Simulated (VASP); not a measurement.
Write the native input for VASP 6.6.1 that does the following.

| Property | Result |
| --- | --- |
| Task | single point |
| Functional | PBE |
| Dispersion | D3(BJ) |
| Potentials or basis | VASP PAW PBE potentials, release 64 (V_sv, O) |
| Cutoff | 520 eV |
| k mesh | 2 × 4 × 6 |
| Occupations | gaussian, width 0.1 eV |
| Spin | no spin polarisation |
| Hubbard terms | V d U = 3.25 eV |
| Dipole correction | no |
| Further INCAR settings | ALGO = Normal; EDIFF = 1e-07; NBANDS = 69 |

The structure of V2O5 lies in POSCAR:

```
V2O5
1.0
   11.5307029872      0.0000000000      0.0000000000
    0.0000000000      4.4051494282      0.0000000000
    0.0000000000      0.0000000000      3.5733655731
V O
4 10
Direct
    0.1487951489      0.1144980673     -0.0499674899
    0.3512048511      0.8855019327      0.4500325101
    0.8512048511      0.1144980673     -0.0499674899
    0.6487951489      0.8855019327      0.4500325101
    0.0000000000      0.0031958462      0.9500032775
    0.5000000000      0.9968041538      0.4500032775
    0.1458296793      0.4742294465      0.9499797427
    0.3541703207      0.5257705535      0.4499797427
    0.8541703207      0.4742294465      0.9499797427
    0.6458296793      0.5257705535      0.4499797427
    0.1813113124      0.0060608532      0.4499861085
    0.3186886876      0.9939391468      0.9499861085
    0.8186886876      0.0060608532      0.4499861085
    0.6813113124      0.9939391468      0.9499861085
```

These files were run (other wordings do the same):

INCAR

```
PREC = Accurate ; ENCUT = 520
EDIFF = 1E-7 ; ISMEAR = 0
SIGMA = 0.1 ; LREAL = False
LASPH = True ; NELM = 150
ALGO = Normal ; ISIF = 2
LWAVE = False ; LCHARG = False
LMAXMIX = 4 ; LDAU = True
LDAUTYPE = 2 ; LDAUL = 2 -1
LDAUU = 3.25 0 ; LDAUJ = 0 0
LDAUPRINT = 1 ; GGA = PE
IVDW = 12 ; NBANDS = 69
```

KPOINTS

```
regular mesh
0
Gamma
  2 4 6
```

Potentials or basis: VASP PAW PBE potentials, release 64 (V_sv, O).

The run is started by

```console
$ cat potpaw_PBE.64/V_sv/POTCAR potpaw_PBE.64/O/POTCAR > POTCAR
$ mpirun -np 1 vasp_std > vasp.out
```

It gave:

```json
{
 "Pressure": "3.5 GPa",
 "Largest force": "0.791 eV/Å",
 "Band gap on the k mesh": "2.28 eV (least direct gap 2.53 eV)",
 "Dispersion energy per atom": "-0.160 eV"
}
```

Caveat: the cell stands under pressure.

It took 4.8 min on 1 thread of Intel(R) Xeon(R) 6975P-C (Granite Rapids), with other jobs on the host, peak memory 0.41 GiB.
